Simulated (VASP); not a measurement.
# NaHO3 (Pm-3m) in VASP: single point with r2SCAN

Aim: the single point of NaHO3 with r2SCAN.

All numbers are computed with VASP 6.6.1; they aren't measurements. Logs are shortened: lines on timing, memory, paths and dates and some standing lists are left out, and cuts for length are marked.

### 1 The cell of the first run

The structure is cubic, space group Pm-3m (No. 221). The conventional cell has a = 3.619 Å, b = 3.619 Å, c = 3.619 Å, α = 90.00°, β = 90.00°, γ = 90.00°. Na (site symmetry m-3m) has 12 O at 2.56 Å and 8 H at 3.13 Å within 3.4 Å. H (site symmetry m-3m) has 6 O at 1.81 Å within 2.4 Å. O (site symmetry 4/mmm) has 2 H at 1.81 Å within 2.4 Å.

### 2 Single point, r2SCAN

File POSCAR:

```
NaHO3
1.0
    3.6194100000      0.0000000000      0.0000000000
    0.0000000000      3.6194100000      0.0000000000
    0.0000000000      0.0000000000      3.6194100000
Na H O
1 1 3
Direct
    0.0000000000      0.0000000000      0.0000000000
    0.5000000000      0.5000000000      0.5000000000
    0.5000000000      0.5000000000      0.0000000000
    0.0000000000      0.5000000000      0.5000000000
    0.5000000000      0.0000000000      0.5000000000
```

File INCAR.step1:

```
  PREC = Accurate
  ENCUT = 660
  ISMEAR = -1
  SIGMA = 0.1
  LREAL = F
  LASPH = T
  NELM = 120
  NBANDS = 21
  GGA = PE
  ALGO = Normal
  EDIFF = 1E-5
  LWAVE = T
  LCHARG = F
  GGA_COMPAT = F
```

File INCAR.step2:

```
  PREC = Accurate
  ENCUT = 660
  EDIFF = 1E-6
  ISMEAR = -1
  SIGMA = 0.1
  LREAL = F
  LASPH = T
  NELM = 120
  ALGO = Normal
  ISIF = 2
  LWAVE = F
  LCHARG = F
  METAGGA = R2SCAN
  LMIXTAU = T
  NBANDS = 21
  ISTART = 1
  GGA_COMPAT = F
```

File KPOINTS:

```
regular mesh
0
Gamma
  9 9 9
```

Potentials or basis: VASP PAW PBE potentials, release 64 (Na_pv, H, O).

Run with:

```console
> cat potpaw_PBE.64/Na_pv/POTCAR potpaw_PBE.64/H/POTCAR potpaw_PBE.64/O/POTCAR > POTCAR
> cp INCAR.step1 INCAR
> mpirun -np 1 vasp_std > vasp.out
> cp INCAR.step2 INCAR
> mpirun -np 1 vasp_std > vasp.out
```

OUTCAR:

```text
PREC = Accurate
   ENCUT = 660
   EDIFF = 1E-6
   ISMEAR = -1
   LREAL = F
   LASPH = T
   NELM = 120
   ISIF = 2
   METAGGA = R2SCAN
   ISTART = 1

 ion  position               nearest neighbor table
   1  0.000  0.000  0.000-
   2  0.500  0.500  0.500-
   3  0.500  0.500  0.000-
   4  0.000  0.500  0.500-
   5  0.500  0.000  0.500-

  LATTYP: Found a simple cubic cell.
 ALAT       =     3.6194100000

  Lattice vectors:

 A1 = (   3.6194100000,   0.0000000000,   0.0000000000)
 A2 = (   0.0000000000,   3.6194100000,   0.0000000000)
 A3 = (   0.0000000000,   0.0000000000,   3.6194100000)

Analysis of symmetry for initial positions (statically):
=====================================================================
 Subroutine PRICEL returns:
 Original cell was already a primitive cell.

 Routine SETGRP: Setting up the symmetry group for a
 simple cubic supercell.

 Subroutine GETGRP returns: Found 48 space group operations
 (whereof 48 operations were pure point group operations)
 out of a pool of 48 trial point group operations.

The static configuration has the point symmetry O_h .

Analysis of symmetry for dynamics (positions and initial velocities):
=====================================================================
 Subroutine PRICEL returns:
 Original cell was already a primitive cell.

 Routine SETGRP: Setting up the symmetry group for a
 simple cubic supercell.

 Subroutine GETGRP returns: Found 48 space group operations
 (whereof 48 operations were pure point group operations)
 out of a pool of 48 trial point group operations.

The dynamic configuration has the point symmetry O_h .

 Subroutine INISYM returns: Found 48 space group operations
 (whereof 48 operations are pure point group operations),
 and found     1 'primitive' translations

----------------------------------------------------------------------------------------

                                     Primitive cell

  volume of cell :      47.4147

  direct lattice vectors                    reciprocal lattice vectors
     3.619410000  0.000000000  0.000000000     0.276288124  0.000000000  0.000000000
     0.000000000  3.619410000  0.000000000     0.000000000  0.276288124  0.000000000
     0.000000000  0.000000000  3.619410000     0.000000000  0.000000000  0.276288124

  length of vectors
     3.619410000  3.619410000  3.619410000     0.276288124  0.276288124  0.276288124

  position of ions in fractional coordinates (direct lattice)
     0.000000000  0.000000000  0.000000000
     0.500000000  0.500000000  0.500000000
     0.500000000  0.500000000  0.000000000
     0.000000000  0.500000000  0.500000000
     0.500000000  0.000000000  0.500000000

  ion indices of the primitive-cell ions
   primitive index   ion index
                 1           1
                 2           2
                 3           3
                 4           4
                 5           5

----------------------------------------------------------------------------------------

 KPOINTS: regular mesh

Automatic generation of k-mesh.
 Grid dimensions read from file:
 generate k-points for:    9    9    9

 Generating k-lattice:

  Cartesian coordinates                     Fractional coordinates (reciprocal lattice)
     0.030698680  0.000000000  0.000000000     0.111111111  0.000000000  0.000000000
     0.000000000  0.030698680  0.000000000     0.000000000  0.111111111  0.000000000
     0.000000000  0.000000000  0.030698680     0.000000000  0.000000000  0.111111111

  Length of vectors
     0.030698680  0.030698680  0.030698680

  Shift w.r.t. Gamma in fractional coordinates (k-lattice)
     0.000000000  0.000000000  0.000000000

 Subroutine IBZKPT returns following result:
 ===========================================

 Found     35 irreducible k-points:

 Following reciprocal coordinates:
            Coordinates               Weight
  0.000000  0.000000  0.000000      1.000000
  0.111111  0.000000  0.000000      6.000000
  0.222222  0.000000  0.000000      6.000000
  0.333333  0.000000  0.000000      6.000000
  0.444444  0.000000  0.000000      6.000000
  0.111111  0.111111  0.000000     12.000000
[... 16 lines left out ...]
  0.333333  0.333333  0.111111     24.000000
  0.444444  0.333333  0.111111     48.000000
 [... further k-points ...]
   k-points           NKPTS =     35   k-points in BZ     NKDIM =     35   number of bands    NBANDS=     21
   number of dos      NEDOS =    301   number of ions     NIONS =      5
   total plane-waves  NPLWV =  27000
   dimension x,y,z NGX =    30 NGY =   30 NGZ =   30
   dimension x,y,z NGXF=    60 NGYF=   60 NGZF=   60
   ions per type =               1   1   3
   NGX,Y,Z   is equivalent  to a cutoff of  13.78, 13.78, 13.78 a.u.
   NGXF,Y,Z  is equivalent  to a cutoff of  27.56, 27.56, 27.56 a.u.
 SYSTEM =  unknown system
   PREC   = accura    normal or accurate (medium, high low for compatibility)
   ISTART =      1    job   : 0-new  1-cont  2-samecut
   ICHARG =      0    charge: 1-file 2-atom 10-const
   ISPIN  =      1    spin polarized calculation?
   LNONCOLLINEAR =      F non collinear calculations
   LSORBIT =      F    spin-orbit coupling
   LASPH  =      T    aspherical Exc in radial PAW
   ENCUT  =  660.0 eV  48.51 Ry    6.96 a.u.   7.58  7.58  7.58*2*pi/ulx,y,z
   NELM   =    120;   NELMIN=  2; NELMDL=  0     # of ELM steps
   EDIFF  = 0.1E-05   stopping-criterion for ELM
   LREAL  =      F    real-space projection
   EDIFFG = 0.1E-04   stopping-criterion for IOM
   NSW    =      0    number of steps for IOM
   IBRION =     -1    ionic relax: 0-MD 1-quasi-New 2-CG
   NFREE  =      0    steps in history (QN), initial steepest desc. (CG)
   ISIF   =      2    stress and relaxation
   ISYM   =      2    0-nonsym 1-usesym 2-fastsym
   POTIM  = 0.5000    time-step for ionic-motion
   TEBEG  =    0.0;   TEEND  =   0.0 temperature during run
   PSTRESS=    0.0 pullay stress
   NELECT =      26.0000    total number of electrons
   NUPDOWN=      -1.0000    fix difference up-down
   EMIN   =  10.00;   EMAX   =-10.00  energy-range for DOS
   EFERMI =   0.00;   METHOD = LEGACY
   ISMEAR =    -1;   SIGMA  =   0.10  broadening in eV -4-tet -1-fermi 0-gaus
   EFERMI_NEDOS =   21; number of points for ismear=-14 and -15
   IALGO  =     38    algorithm
   IMIX   =      4    mixing-type and parameters
     AMIX     =   0.40;   BMIX     =  1.00
     AMIX_MAG =   1.60;   BMIX_MAG =  1.00
  volume/ion in A,a.u.               =       9.48        63.99
  Fermi-wavevector in a.u.,A,eV,Ry     =   1.339969  2.532175 24.429500  1.795518
  Thomas-Fermi vector in A             =   2.468319
   LORBIT       =      0    0 simple, 1 ext, 2 COOP (PROOUT), +10 PAW based schemes
   METAGGA = R2SCAN    functional components
   LHFCALC =     F    Hartree Fock is set to
   AEXX    =    0.0000 exact exchange contribution
   IVDW    =     0    specifies the selected vdW correction
   LEPSILON=     F    determine dielectric tensor
   LRPA    =     F    only Hartree local field effects (RPA)
 non-spin polarized calculation
  energy-cutoff  :      660.00
  volume of cell :       47.41
 maximum number of plane-waves:      1843
   NGX = 15   NGY = 15   NGZ = 15

 number of electron      25.9999997 magnetization

 Free energy of the ion-electron system (eV)
  ---------------------------------------------------
  ext. energy  EPLUGINS =         0.00000000
  ---------------------------------------------------
  free energy    TOTEN  =       -21.35408770 eV

  energy without entropy =      -21.15330595  energy(sigma->0) =      -21.25369682

 E-fermi :  -0.5649     XC(G=0): -10.8204

 val. band max:       -0.5793402386   @ k =   0.4444   0.1111   0.0000
 cond. band min:      -0.5615642448   @ k =   0.4444   0.4444   0.2222
 fundamental gap:      0.0177759938
 Fermi energy:        -0.5649146608

 k-point     1 :       0.0000    0.0000    0.0000
  band No.  band energies     occupation
      1     -21.5949      2.00000
      2     -21.5949      2.00000
      3     -21.5949      2.00000
      4     -19.6008      2.00000
      5     -17.0525      2.00000
      6     -17.0525      2.00000
[... 13 lines left out ...]
     20      18.5461      0.00000
     21      18.5461      0.00000

 k-point     2 :       0.1111    0.0000    0.0000
  band No.  band energies     occupation
      1     -21.6092      2.00000
      2     -21.5943      2.00000
      3     -21.5943      2.00000
      4     -19.5296      2.00000
      5     -17.1215      2.00000
      6     -17.0476      2.00000
[... 13 lines left out ...]
     20      18.3480      0.00000
     21      18.3480      0.00000

 k-point     3 :       0.2222    0.0000    0.0000
  band No.  band energies     occupation
      1     -21.6435      2.00000
      2     -21.5928      2.00000
      3     -21.5928      2.00000
      4     -19.3306      2.00000
      5     -17.3174      2.00000
      6     -17.0351      2.00000
[... 13 lines left out ...]
     20      18.0391      0.00000
     21      18.0391      0.00000
[... 457 lines left out ...]
 k-point    23 :       0.3333    0.3333    0.1111
  band No.  band energies     occupation
      1     -21.6546      2.00000
      2     -21.6348      2.00000
      3     -21.5926      2.00000
      4     -18.5683      2.00000
      5     -17.6206      2.00000
      6     -17.4073      2.00000
[... 13 lines left out ...]
     20      16.4792      0.00000
     21      18.6894      0.00000

 k-point    24 :       0.4444    0.3333    0.1111
  band No.  band energies     occupation
      1     -21.6601      2.00000
      2     -21.6355      2.00000
      3     -21.5910      2.00000
      4     -18.3423      2.00000
      5     -17.7781      2.00000
      6     -17.4584      2.00000
[... 13 lines left out ...]
     20      16.6066      0.00000
     21      18.8278      0.00000

 [... further k-points ...]

------------------------ aborting loop because EDIFF is reached ----------------------------------------

  FORCE on cell =-STRESS in cart. coord.  units (eV):
  Direction    XX          YY          ZZ          XY          YZ          ZX
  --------------------------------------------------------------------------------------
  -------------------------------------------------------------------------------------
  Total       -4.4771365     -4.4771365     -4.4771365      0.0000000      0.0000000     -0.0000000
  in kB     -151.2855917   -151.2855917   -151.2855917      0.0000000      0.0000000     -0.0000000
  external PRESSURE =    -151.2855917 kB  Pullay stress =       0.0000000 kB

 VOLUME and BASIS-vectors are now :
 -----------------------------------------------------------------------------
  energy-cutoff  :      660.00
  volume of cell :       47.41
      direct lattice vectors                 reciprocal lattice vectors
     3.619410000  0.000000000  0.000000000     0.276288124  0.000000000  0.000000000
     0.000000000  3.619410000  0.000000000     0.000000000  0.276288124  0.000000000
     0.000000000  0.000000000  3.619410000     0.000000000  0.000000000  0.276288124

 POSITION                                       TOTAL-FORCE (eV/Angst)
 -----------------------------------------------------------------------------------
      0.00000      0.00000      0.00000         0.000000      0.000000      0.000000
      1.80970      1.80970      1.80970         0.000000      0.000000      0.000000
      1.80970      1.80970      0.00000         0.000000      0.000000      0.000000
      0.00000      1.80970      1.80970         0.000000      0.000000      0.000000
      1.80970      0.00000      1.80970         0.000000      0.000000      0.000000
 -----------------------------------------------------------------------------------
    total drift:                                0.000000      0.000000     -0.000000

  FREE ENERGIE OF THE ION-ELECTRON SYSTEM (eV)
  ---------------------------------------------------
  free  energy   TOTEN  =       -21.3540876986 eV

  energy  without entropy=      -21.1533059466  energy(sigma->0) =      -21.25369682
```

It took 2.5 min on 1 thread of Intel Xeon 8481C, shared host; peak memory 0.19 GiB.

What came out:

- Free energy: -21.3541 eV
- Pressure: -15.1 GPa
- Band gap on the k mesh: zero (bands 13 and 14 overlap by 0.76 eV)

Levels at points of the mesh, in eV from the Fermi level:
| k point | band 10 | band 11 | band 12 | band 13 | band 14 | band 15 | band 16 | band 17 |
| --- | --- | --- | --- | --- | --- | --- | --- | --- |
| (0.00, 0.00, 0.00) | -0.55 | -0.55 | -0.55 | 0.37 | 0.37 | 0.37 | 2.61 | 9.08 |

Caveat: the cell stands under tension; the PAW data sets were made with another functional, which shifts forces and pressure a little.
